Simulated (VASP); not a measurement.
# Si6N in VASP: notebook

Si6N is run at these levels: LDA; tasks: relaxation of the atoms.

Program: VASP 6.6.1. These are calculated values, not measurements. Logs are shortened: lines on timing, memory, paths and dates and some standing lists are left out, and cuts for length are marked.

## 1. The cell of the first run

The cell holds a slab with vacuum, 7 atoms: a = 3.802 Å, b = 3.802 Å, c = 22.453 Å, α = 90.00°, β = 90.00°, γ = 120.00°.

## 2. Relaxation of the atoms, LDA, collinear spin, ferromagnetic start

Input file INCAR:

```
SYSTEM = Si6N
PREC = Accurate ; ENCUT = 520
EDIFF = 1E-6 ; ISMEAR = 0
SIGMA = 0.05 ; LREAL = .False.
LASPH = .True. ; NELM = 150
ALGO = Normal ; ISIF = 2
LWAVE = .False. ; LCHARG = .False.
ISPIN = 2 ; MAGMOM = 0 0 0 0 0 0 3
LORBIT = 11 ; LDIPOL = .True.
IDIPOL = 3 ; DIPOL = 0.5 0.5 0.363
IBRION = 2 ; NSW = 36
EDIFFG = -0.025 ; KPAR = 4
```

Input file KPOINTS:

```
regular mesh
0
Gamma
  9 9 1
  0 0 0
```

Input file POSCAR:

```
Si6N
1.0
    3.8019755009      0.0000000000      0.0000000000
   -1.9009877505      3.2926073684      0.0000000000
    0.0000000000      0.0000000000     22.4526205295
Si N
6 1
Selective dynamics
Direct
    0.6666666667      0.3333333333      0.1781529241  F F F
    0.3333333333      0.6666666667      0.2134649663  F F F
    0.3333333333      0.6666666667      0.3182060687  F F F
    0.6666666667      0.3333333333      0.3520754813  F F F
    0.6666666667      0.3333333333      0.4580755784  F F F
    0.3333333333      0.6666666667      0.4878103433  F F F
    0.5000000000      1.0000000000      0.5350867339  F F T
```

Potentials or basis: VASP PAW LDA potentials, release 64 (Si, N).

Run with:

```bash
$ cat potpaw_LDA.64/Si/POTCAR potpaw_LDA.64/N/POTCAR > POTCAR
$ mpirun -np 4 vasp_std > vasp.out
```

OUTCAR:

```text
SYSTEM = Si6N
   PREC = Accurate
   ENCUT = 520
   EDIFF = 1E-6
   ISMEAR = 0
   LREAL = .False.
   LASPH = .True.
   NELM = 150
   ISIF = 2
   ISPIN = 2
   LORBIT = 11
   IBRION = 2
   NSW = 36
   EDIFFG = -0.025

 ion  position               nearest neighbor table
   1  0.667  0.333  0.178-   2 2.33   2 2.33   2 2.33
   2  0.333  0.667  0.213-   1 2.33   1 2.33   1 2.33   3 2.35
   3  0.333  0.667  0.318-   4 2.32   4 2.32   4 2.32   2 2.35
   4  0.667  0.333  0.352-   3 2.32   3 2.32   3 2.32   5 2.38
   5  0.667  0.333  0.458-   7 2.05   6 2.29   6 2.29   6 2.29   4 2.38
   6  0.333  0.667  0.488-   7 1.53   5 2.29   5 2.29   5 2.29
   7  0.500  0.000  0.535-   6 1.53   5 2.05

  LATTYP: Found a hexagonal cell.
 ALAT       =     3.8019755009
 C/A-ratio  =     5.9055142581

  Lattice vectors:

 A1 = (   3.8019755009,   0.0000000000,   0.0000000000)
 A2 = (  -1.9009877505,   3.2926073684,   0.0000000000)
 A3 = (   0.0000000000,   0.0000000000,  22.4526205295)

Analysis of symmetry for initial positions (statically):
=====================================================================
 Subroutine PRICEL returns:
 Original cell was already a primitive cell.

 Routine SETGRP: Setting up the symmetry group for a
 hexagonal supercell.

 Subroutine GETGRP returns: Found  2 space group operations
 (whereof  2 operations were pure point group operations)
 out of a pool of 24 trial point group operations.

The static configuration has the point symmetry C_1h.

Analysis of symmetry for dynamics (positions and initial velocities):
=====================================================================
 Subroutine PRICEL returns:
 Original cell was already a primitive cell.

 Routine SETGRP: Setting up the symmetry group for a
 hexagonal supercell.

 Subroutine GETGRP returns: Found  2 space group operations
 (whereof  2 operations were pure point group operations)
 out of a pool of 24 trial point group operations.

The dynamic configuration has the point symmetry C_1h.

Analysis of constrained symmetry for selective dynamics:
=====================================================================
 Subroutine PRICEL returns:
 Original cell was already a primitive cell.

 Routine SETGRP: Setting up the symmetry group for a
 hexagonal supercell.

[... 176 lines left out ...]
  ext. energy  EPLUGINS =         0.00000000
  ---------------------------------------------------
  free energy    TOTEN  =       -40.30291566 eV

  energy without entropy =      -40.29520323  energy(sigma->0) =      -40.29905945

------------------------ aborting loop because EDIFF is reached ----------------------------------------

  FORCE on cell =-STRESS in cart. coord.  units (eV):
  Direction    XX          YY          ZZ          XY          YZ          ZX
  --------------------------------------------------------------------------------------
  -------------------------------------------------------------------------------------
  Total        1.8263450      7.9010275      0.2534735     -0.0000000      7.1986942     -0.0000000
  in kB       10.4106325     45.0378716      1.4448638     -0.0000000     41.0343928     -0.0000000
  external PRESSURE =      18.9644560 kB  Pullay stress =       0.0000000 kB
[... 69 lines left out ...]
--------------------------------------- Ionic step        3  -------------------------------------------

 number of electron      28.9999998 magnetization      -0.0000146

 dipolmoment           0.000000      0.000000      0.161681 electrons x Angstroem

 Free energy of the ion-electron system (eV)
  ---------------------------------------------------
  ext. energy  EPLUGINS =         0.00000000
  ---------------------------------------------------
  free energy    TOTEN  =       -40.35124074 eV

  energy without entropy =      -40.34341570  energy(sigma->0) =      -40.34732822

 E-fermi :  -0.9561     XC(G=0):  -4.9759

 val. band max:       -0.9652965873   @ k =  -0.4444   0.2222   0.0000
 cond. band min:      -0.9504756410   @ k =   0.0000   0.4444   0.0000
 fundamental gap:      0.0148209463
 Fermi energy:        -0.9560985230

 spin component 1

 k-point     1 :       0.0000    0.0000    0.0000
  band No.  band energies     occupation
      1     -16.1769      1.00000
      2     -12.7313      1.00000
      3     -11.4568      1.00000
      4     -10.1657      1.00000
      5      -6.5034      1.00000
      6      -4.0918      1.00000
[... 541 lines left out ...]
     19       2.6130      0.00000
     20       3.1692      0.00000

 [... further k-points ...]

 spin component 2

 k-point     1 :       0.0000    0.0000    0.0000
  band No.  band energies     occupation
      1     -16.1769      1.00000
      2     -12.7313      1.00000
      3     -11.4568      1.00000
      4     -10.1657      1.00000
      5      -6.5034      1.00000
      6      -4.0918      1.00000
[... 541 lines left out ...]
     19       2.6130      0.00000
     20       3.1692      0.00000

 [... further k-points ...]

------------------------ aborting loop because EDIFF is reached ----------------------------------------

 vacuum level on the upper side and lower side of the slab       (xc-potential included)         1.134        -1.148

  FORCE on cell =-STRESS in cart. coord.  units (eV):
  Direction    XX          YY          ZZ          XY          YZ          ZX
  --------------------------------------------------------------------------------------
  -------------------------------------------------------------------------------------
  Total        1.6704427      5.8086140     -1.3621483     -0.0000000      5.4623855     -0.0000000
  in kB        9.5219494     33.1105813     -7.7645927     -0.0000000     31.1369906     -0.0000000
  external PRESSURE =      11.6226460 kB  Pullay stress =       0.0000000 kB
[... 22 lines left out ...]
  FREE ENERGIE OF THE ION-ELECTRON SYSTEM (eV)
  ---------------------------------------------------
  free  energy   TOTEN  =       -40.3512407402 eV

  energy  without entropy=      -40.3434157017  energy(sigma->0) =      -40.34732822

 reached required accuracy - stopping structural energy minimisation

 vacuum level on the upper side and lower side of the slab         6.408         4.073

 total charge

# of ion       s       p       d       tot
------------------------------------------
    1        0.813   0.859   0.000   1.673
    2        0.764   0.936   0.000   1.700
    3        0.775   0.931   0.000   1.706
    4        0.775   0.930   0.000   1.705
    5        0.767   0.932   0.000   1.699
    6        0.798   1.029   0.000   1.827
    7        1.312   2.296   0.000   3.608
--------------------------------------------------
tot          6.004   7.913   0.000  13.917

 magnetization (x)

# of ion       s       p       d       tot
------------------------------------------
    1       -0.000  -0.000   0.000  -0.000
    2       -0.000  -0.000   0.000  -0.000
    3       -0.000  -0.000   0.000  -0.000
    4       -0.000  -0.000   0.000  -0.000
    5       -0.000  -0.000   0.000  -0.000
    6       -0.000  -0.000   0.000  -0.000
    7       -0.000  -0.000   0.000  -0.000
--------------------------------------------------
tot         -0.000  -0.000   0.000  -0.000
```

OSZICAR:

```text
N       E                     dE             d eps       ncg     rms          rms(c)
DAV:   1     0.158640565649E+03    0.15864E+03   -0.10303E+04  2000   0.110E+03
DAV:   2    -0.209995056171E+02   -0.17964E+03   -0.17578E+03  2948   0.200E+02
[... 54 lines left out ...]
DAV:   2    -0.403652752567E+02   -0.13753E-01   -0.10651E-01  2776   0.118E+00    0.679E-01
DAV:   3    -0.403522286941E+02    0.13047E-01   -0.13954E-01  2896   0.113E+00    0.175E-01
DAV:   4    -0.403512467016E+02    0.98199E-03   -0.76675E-03  2544   0.350E-01    0.620E-02
DAV:   5    -0.403512413681E+02    0.53335E-05   -0.59369E-04  2264   0.140E-01    0.280E-02
DAV:   6    -0.403512410738E+02    0.29433E-06   -0.72296E-05  2872   0.410E-02    0.138E-02
DAV:   7    -0.403512407402E+02    0.33362E-06   -0.89634E-06  2712   0.169E-02
   3 F= -.40351241E+02 E0= -.40347328E+02  d E =-.483251E-01  mag=    -0.0000
```

CONTCAR:

```text
Si6N
   1.00000000000000
     3.8019755008999998    0.0000000000000000    0.0000000000000000
    -1.9009877504999999    3.2926073684000001    0.0000000000000000
     0.0000000000000000    0.0000000000000000   22.4526205294999990
  Si              N
     6     1
Selective dynamics
Direct
     0.6666666667000030    0.3333333332999970    0.1781529240999973   F   F   F
     0.3333333332999970    0.6666666667000030    0.2134649663000019   F   F   F
     0.3333333332999970    0.6666666667000030    0.3182060687000003   F   F   F
     0.6666666667000030    0.3333333332999970    0.3520754812999982   F   F   F
     0.6666666667000030    0.3333333332999970    0.4580755783999990   F   F   F
     0.3333333332999970    0.6666666667000030    0.4878103432999978   F   F   F
     0.5000000000000000    0.0000000000000000    0.5379175946230792   F   F   T

  0.00000000E+00  0.00000000E+00  0.00000000E+00
  0.00000000E+00  0.00000000E+00  0.00000000E+00
  0.00000000E+00  0.00000000E+00  0.00000000E+00
  0.00000000E+00  0.00000000E+00  0.00000000E+00
  0.00000000E+00  0.00000000E+00  0.00000000E+00
  0.00000000E+00  0.00000000E+00  0.00000000E+00
  0.00000000E+00  0.00000000E+00  0.00000000E+00
```

Run time: 3 min. Hardware: 4 MPI ranks of AMD EPYC 9R45 (Zen 5), shared host; peak memory 0.46 GiB.

What came out:

```yaml
Free_energy: -40.3512 eV
Energy_gained_by_relaxing: 6.9 meV/atom
Ionic_steps: 3
Net_moment: 0.00 μB per cell
Valence_electrons_inside_the_program's_atomic_spheres: Si 1.67, 1.70, 1.71, 1.83 (each value once); N 3.61
```

The path:
```
step  energy change (eV)  largest force on free atoms (eV/Å)  pressure (GPa)
   1              0.0000                              1.5663            1.90
   2             -0.0467                              0.2650            1.04
   3             -0.0483                              0.0009            1.16
```

Final structure:
```cif
data_structure
_symmetry_space_group_name_H-M 'P 1'
_symmetry_Int_Tables_number 1
_cell_length_a 3.8020
_cell_length_b 3.8020
_cell_length_c 22.4526
_cell_angle_alpha 90.000
_cell_angle_beta 90.000
_cell_angle_gamma 120.000
_cell_volume 281.07
loop_
_atom_site_label
_atom_site_type_symbol
_atom_site_fract_x
_atom_site_fract_y
_atom_site_fract_z
_atom_site_occupancy
Si1 Si 0.66667 0.33333 0.17815 1
Si2 Si 0.33333 0.66667 0.21346 1
Si3 Si 0.33333 0.66667 0.31821 1
Si4 Si 0.66667 0.33333 0.35208 1
Si5 Si 0.66667 0.33333 0.45808 1
Si6 Si 0.33333 0.66667 0.48781 1
N1 N 0.50000 0.00000 0.53792 1
```

Levels at points of the mesh, in eV from the Fermi level:
Spin up:
```csv
k point,band 10,band 11,band 12,band 13,band 14,band 15,band 16,band 17,band 18,band 19
"(0.00, 0.00, 0.00)",-1.28,-1.03,-0.61,-0.10,0.01,0.05,1.20,1.59,2.37,2.67
```
Spin down:
| k point | band 12 | band 13 | band 14 | band 15 | band 16 | band 17 |
| --- | --- | --- | --- | --- | --- | --- |
| (0.00, 0.00, 0.00) | -0.61 | -0.10 | 0.01 | 0.05 | 1.20 | 1.59 |

## 3. Relaxation of the atoms, LDA, collinear spin, ferromagnetic start

Input file INCAR:

```
ALGO = Normal
DIPOL = 0.5 0.5 0.363
EDIFF = 1E-7
EDIFFG = -0.025
ENCUT = 520
GGA = CA
IBRION = 2
IDIPOL = 3
ISIF = 2
ISMEAR = 0
ISPIN = 2
KPAR = 4
LASPH = T
LCHARG = F
LDIPOL = T
LORBIT = 11
LREAL = F
LWAVE = F
MAGMOM = 0 0 0 0 0 0 3
NELM = 150
NSW = 36
PREC = Accurate
SIGMA = 0.05
```

Input file KPOINTS:

```
k-points
0
Gamma
  9 9 1
```

Edit POSCAR of step 2 so:

```diff
@@ -15,2 +15,2 @@
     0.3333333333      0.6666666667      0.4878103433  F F F
-    0.5000000000      1.0000000000      0.5350867339  F F T
+    0.6666666667      0.8333333333      0.5350867339  F F T
```

Potentials or basis: VASP PAW LDA potentials, release 64 (Si, N).

Run with:

```bash
$ cat potpaw_LDA.64/Si/POTCAR potpaw_LDA.64/N/POTCAR > POTCAR
$ mpirun -np 4 vasp_std > vasp.out
```

OUTCAR:

```text
EDIFF = 1E-7
   EDIFFG = -0.025
   ENCUT = 520
   GGA = CA
   IBRION = 2
   ISIF = 2
   ISMEAR = 0
   ISPIN = 2
   LASPH = T
   LORBIT = 11
   LREAL = F
   NELM = 150
   NSW = 36
   PREC = Accurate

 ion  position               nearest neighbor table
   1  0.667  0.333  0.178-   2 2.33   2 2.33   2 2.33
   2  0.333  0.667  0.213-   1 2.33   1 2.33   1 2.33   3 2.35
   3  0.333  0.667  0.318-   4 2.32   4 2.32   4 2.32   2 2.35
   4  0.667  0.333  0.352-   3 2.32   3 2.32   3 2.32   5 2.38
   5  0.667  0.333  0.458-   6 2.29   6 2.29   6 2.29   4 2.38
   6  0.333  0.667  0.488-   7 1.53   5 2.29   5 2.29   5 2.29
   7  0.667  0.833  0.535-   6 1.53

  LATTYP: Found a hexagonal cell.
 ALAT       =     3.8019755009
 C/A-ratio  =     5.9055142581

  Lattice vectors:

 A1 = (   3.8019755009,   0.0000000000,   0.0000000000)
 A2 = (  -1.9009877505,   3.2926073684,   0.0000000000)
 A3 = (   0.0000000000,   0.0000000000,  22.4526205295)

Analysis of symmetry for initial positions (statically):
=====================================================================
 Subroutine PRICEL returns:
 Original cell was already a primitive cell.

 Routine SETGRP: Setting up the symmetry group for a
 hexagonal supercell.

[... 858 lines left out ...]
     19       2.7096      0.00000
     20       3.0320      0.00000

 [... further k-points ...]

 spin component 2

 k-point     1 :       0.0000    0.0000    0.0000
  band No.  band energies     occupation
      1     -15.0273      1.00000
      2     -12.6683      1.00000
      3     -11.5064      1.00000
      4     -10.2088      1.00000
      5      -6.5585      1.00000
      6      -4.0468      1.00000
[... 541 lines left out ...]
     19       2.7508      0.00000
     20       3.0833      0.00000

 [... further k-points ...]

------------------------ aborting loop because EDIFF is reached ----------------------------------------

 vacuum level on the upper side and lower side of the slab       (xc-potential included)         1.134        -1.195

  FORCE on cell =-STRESS in cart. coord.  units (eV):
  Direction    XX          YY          ZZ          XY          YZ          ZX
  --------------------------------------------------------------------------------------
  -------------------------------------------------------------------------------------
  Total        1.6815891      1.0680747      0.6497851      0.5313190      0.1730829      0.2997884
  in kB        9.5854865      6.0882980      3.7039407      3.0286540      0.9866169      1.7088704
  external PRESSURE =       6.4592417 kB  Pullay stress =       0.0000000 kB
[... 22 lines left out ...]
  FREE ENERGIE OF THE ION-ELECTRON SYSTEM (eV)
  ---------------------------------------------------
  free  energy   TOTEN  =       -39.4004690600 eV

  energy  without entropy=      -39.3969284666  energy(sigma->0) =      -39.39869876

 reached required accuracy - stopping structural energy minimisation

 vacuum level on the upper side and lower side of the slab         6.462         4.058

 total charge

# of ion       s       p       d       tot
------------------------------------------
    1        0.807   0.861   0.000   1.668
    2        0.767   0.936   0.000   1.702
    3        0.775   0.937   0.000   1.712
    4        0.773   0.940   0.000   1.713
    5        0.799   0.906   0.000   1.705
    6        0.778   0.985   0.000   1.763
    7        1.324   2.175   0.000   3.499
--------------------------------------------------
tot          6.023   7.741   0.000  13.763

 magnetization (x)

# of ion       s       p       d       tot
------------------------------------------
    1       -0.022  -0.113   0.000  -0.135
    2       -0.001  -0.008   0.000  -0.009
    3       -0.003  -0.018   0.000  -0.021
    4        0.003   0.017   0.000   0.020
    5        0.022   0.058   0.000   0.080
    6       -0.004   0.001   0.000  -0.004
    7        0.013   0.599   0.000   0.612
--------------------------------------------------
tot          0.007   0.536   0.000   0.544
```

OSZICAR:

```text
N       E                     dE             d eps       ncg     rms          rms(c)
DAV:   1     0.157106935748E+03    0.15711E+03   -0.10278E+04  2000   0.110E+03
DAV:   2    -0.197629345798E+02   -0.17687E+03   -0.17301E+03  2912   0.198E+02
DAV:   3    -0.400701777857E+02   -0.20307E+02   -0.19761E+02  2556   0.676E+01
[... 84 lines left out ...]
DAV:  17    -0.394004676520E+02   -0.12765E-05   -0.27481E-08  1304   0.728E-04    0.543E-04
DAV:  18    -0.394004684417E+02   -0.78963E-06   -0.29947E-08  1260   0.587E-04    0.321E-04
DAV:  19    -0.394004688584E+02   -0.41677E-06   -0.14894E-08  1140   0.458E-04    0.188E-04
DAV:  20    -0.394004690266E+02   -0.16813E-06   -0.72493E-09  1120   0.328E-04    0.129E-04
DAV:  21    -0.394004690600E+02   -0.33467E-07   -0.29691E-09  1056   0.222E-04
   3 F= -.39400469E+02 E0= -.39398699E+02  d E =-.270923E+00  mag=     0.7191
```

It took 3.9 min on 4 MPI ranks of AMD EPYC 9R45 (Zen 5), shared host; peak memory 0.46 GiB.

Results:

```
Free energy                                           : -39.4005 eV
Energy gained by relaxing                             : 38.7 meV/atom
Ionic steps                                           : 3
Net moment                                            : 0.72 μB per cell
Site moments                                          : Si -0.14, -0.01, -0.02, +0.02, +0.08, -0.00; N +0.61 μB
Valence electrons inside the program's atomic spheres : Si 1.67, 1.70, 1.71, 1.76 (each value once); N 3.50
```

The path:
| step | energy change (eV) | largest force on free atoms (eV/Å) | pressure (GPa) |
| --- | --- | --- | --- |
| 1 | 0.0000 | 3.3389 | 2.20 |
| 2 | -0.2682 | 0.2629 | 0.77 |
| 3 | -0.2709 | 0.0229 | 0.65 |

Final structure:
```
Si N
1.0
     3.80198    0.00000    0.00000
    -1.90099    3.29261    0.00000
     0.00000    0.00000   22.45262
Si N
6 1
Cartesian
  1.9010 1.0975 4.0000
  0.0000 2.1951 4.7928
  0.0000 2.1951 7.1446
  1.9010 1.0975 7.9050
  1.9010 1.0975 10.2850
  0.0000 2.1951 10.9526
  0.9505 2.7438 12.1948
```
